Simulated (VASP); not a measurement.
# Pt in VASP: notebook, part 2 of 2

VASP 6.6.1. Earlier steps stand in the parts before.

**4. Single point, r2SCAN (strain along c alone, the other axes held: -3.0 %)**

POSCAR reads:

```
Pt
1.0
    1.9701103813      1.9701103813      0.0000000000
   -1.9701103813      1.9701103813      0.0000000000
    0.0000000000      0.0000000000      3.8220141397
Pt
2
Direct
    0.0000000000      0.0000000000      0.0000000000
    0.5000000000      0.5000000000      0.5000000000
```

INCAR.step1 reads:

```
SYSTEM = Pt
ALGO     = Normal         ! electronic algorithm
EDIFF    = 1E-4           ! SCF threshold, eV
ENCUT    = 520            ! plane-wave cutoff, eV
GGA      = PE             ! functional
ISMEAR   = 0              ! smearing method
LASPH    = .TRUE.         ! aspherical terms in the spheres
LCHARG   = .FALSE.        ! write CHGCAR
LREAL    = .FALSE.        ! projectors in reciprocal space
LWAVE    = .TRUE.         ! write WAVECAR
NBANDS   = 17             ! bands
NELM     = 60             ! most SCF steps
PREC     = Accurate       ! precision mode
SIGMA    = 0.1            ! smearing width, eV
```

INCAR.step2 reads:

```
SYSTEM = Pt
ALGO     = Normal         ! electronic algorithm
EDIFF    = 1E-7           ! SCF threshold, eV
ENCUT    = 520            ! plane-wave cutoff, eV
ISIF     = 2              ! what is computed and relaxed
ISMEAR   = 0              ! smearing method
ISTART   = 1            
LASPH    = .TRUE.         ! aspherical terms in the spheres
LCHARG   = .TRUE.         ! write CHGCAR
LELF     = .TRUE.         ! ELF
LMIXTAU  = .TRUE.       
LREAL    = .FALSE.        ! projectors in reciprocal space
LVHAR    = .TRUE.       
LWAVE    = .FALSE.        ! write WAVECAR
METAGGA  = R2SCAN         ! meta-GGA
NBANDS   = 17             ! bands
NELM     = 60             ! most SCF steps
PREC     = Accurate       ! precision mode
SIGMA    = 0.1            ! smearing width, eV
```

KPOINTS reads:

```
k-points
0
G
  18 18 14
  0 0 0
```

On the command line:

```sh
$ cat potpaw_PBE.64/Pt/POTCAR > POTCAR
$ cp INCAR.step1 INCAR
$ mpirun -np 1 vasp_std > vasp.out
$ cp INCAR.step2 INCAR
$ mpirun -np 1 vasp_std > vasp.out
```

Run time: 6.1 min. Hardware: 1 thread of Intel Xeon 6975P-C, shared host; peak memory 0.3 GiB.

It converged, with:

| Property | Result |
| --- | --- |
| Free energy | -102.9744 eV |
| Pressure | 9.9 GPa |
| Band gap on the k mesh | zero (band 10 reaches 12.02 eV, above the bottom of band 11 at 10.01 eV) |

Stress tensor (GPa, compression positive):
```
 9.02  0.00  0.00
 0.00  9.02  0.00
 0.00  0.00 11.64
```

Levels at points of the mesh, in eV from the Fermi level:
```tsv
k point	band 6	band 7	band 8	band 9	band 10	band 11	band 12	band 13	band 14	band 15
(0.00, 0.00, 0.00)	-3.76	-2.00	-1.58	-0.05	0.57	0.57	2.35	10.11	11.71	11.71
(0.50, 0.00, 0.00)	-4.50	-2.82	-2.82	-1.91	-1.91	1.82	1.82	11.95	11.95	14.09
(0.50, 0.50, 0.00)	-0.05	0.38	0.38	0.70	0.70	1.73	1.73	9.28	9.28	12.19
(0.00, 0.00, 0.50)	-3.03	-2.35	-2.35	-2.35	-2.35	-1.09	-1.09	18.08	18.08	18.08
(0.50, 0.00, 0.50)	-3.93	-0.36	-0.36	-0.06	-0.06	0.14	0.14	6.31	6.31	15.07
(0.50, 0.50, 0.50)	-4.84	-2.11	-2.11	0.39	0.39	7.33	7.33	8.89	8.89	8.89
```

Caveat: the cell differs from its parent crystal (strain along c alone, the other axes held: -3.0 %); the PAW data sets were made with another functional, which shifts forces and pressure a little; spin-orbit coupling is left out, which moves the levels of the heavy elements.

**5. Single point, r2SCAN (strain along c alone, the other axes held: -2.0 %)**

POSCAR, as its differences from that of step 4:

```diff
@@ -4,3 +4,3 @@
    -1.9701103813      1.9701103813      0.0000000000
-    0.0000000000      0.0000000000      3.8220141397
+    0.0000000000      0.0000000000      3.8614163474
 Pt
```

INCAR.step1 reads:

```
PREC = Accurate
ENCUT = 520
ISMEAR = 0
SIGMA = 0.1
LREAL = False
LASPH = True
NELM = 60
NBANDS = 17
GGA = PE
ALGO = Normal
EDIFF = 1E-4
LWAVE = True
LCHARG = False
```

INCAR.step2 reads:

```
PREC = Accurate
ENCUT = 520
EDIFF = 1E-6
ISMEAR = 0
SIGMA = 0.1
LREAL = False
LASPH = True
NELM = 60
ALGO = Normal
ISIF = 2
LWAVE = False
LCHARG = False
METAGGA = R2SCAN
LMIXTAU = True
NBANDS = 17
ISTART = 1
```

KPOINTS reads:

```
regular mesh
0
Gamma
  18 18 14
```

On the command line:

```sh
$ cat potpaw_PBE.64/Pt/POTCAR > POTCAR
$ cp INCAR.step1 INCAR
$ mpirun -np 1 vasp_std > vasp.out
$ cp INCAR.step2 INCAR
$ mpirun -np 1 vasp_std > vasp.out
```

It took 5.8 min on 1 thread of Intel Xeon 6975P-C, shared host; peak memory 0.31 GiB.

Results (log left out):

| Quantity | Value |
| --- | --- |
| Free energy | -102.9929 eV |
| Pressure | 6.6 GPa |
| Band gap on the k mesh | zero (band 10 reaches 11.76 eV, above the bottom of band 11 at 9.86 eV) |

Stress tensor (GPa, compression positive):
```
6.01 0.00 0.00
0.00 6.01 0.00
0.00 0.00 7.73
```

Levels at points of the mesh, in eV from the Fermi level:
```
           k point  band 6  band 7  band 8  band 9  band 10  band 11  band 12  band 13  band 14  band 15
(0.00, 0.00, 0.00)   -3.79   -1.90   -1.62   -0.05     0.55     0.55     2.22     9.80    11.80    11.80
(0.50, 0.00, 0.00)   -4.42   -2.76   -2.76   -1.85    -1.85     1.86     1.86    11.72    11.72    13.87
(0.50, 0.50, 0.00)   -0.05    0.43    0.43    0.63     0.63     1.81     1.81     9.25     9.25    12.12
(0.00, 0.00, 0.50)   -3.04   -2.28   -2.28   -2.28    -2.28    -1.04    -1.04    18.00    18.00    18.00
(0.50, 0.00, 0.50)   -3.93   -0.32   -0.32   -0.03    -0.03     0.10     0.10     6.22     6.22    15.11
(0.50, 0.50, 0.50)   -4.76   -2.09   -2.09    0.43     0.43     7.37     7.37     8.80     8.80     8.80
```

Caveat: the cell differs from its parent crystal (strain along c alone, the other axes held: -2.0 %); the PAW data sets were made with another functional, which shifts forces and pressure a little; spin-orbit coupling is left out, which moves the levels of the heavy elements.

**6. The runs side by side**

```tsv
task	cell	k mesh	cutoff (eV)	gap on the mesh (eV)	pressure (GPa)
single point	a = 2.786 Å, angles 90.0, 60.0, 120.0°, 1 atom	15 × 15 × 15	520	none	0.7
relaxation of cell and atoms	relaxed from a = 2.769 Å, angles 60.0°, 1 atom	18 × 18 × 18	600	none	0.0
single point	a = 2.786, b = 2.786, c = 3.822 Å, 2 atoms	18 × 18 × 14	520	none	9.9
single point	a = 2.786, b = 2.786, c = 3.861 Å, 2 atoms	18 × 18 × 14	520	none	6.6
```

Alike in all rows: level r2SCAN; potentials or basis VASP PAW PBE potentials, release 64 (Pt); no spin polarisation; smearing gaussian 0.1 eV.

Caveats: the PAW data sets were made with another functional, which shifts forces and pressure a little; spin-orbit coupling is left out, which moves the levels of the heavy elements.

Total energies depend on the potentials used, so only differences within one code and one set of settings carry meaning.
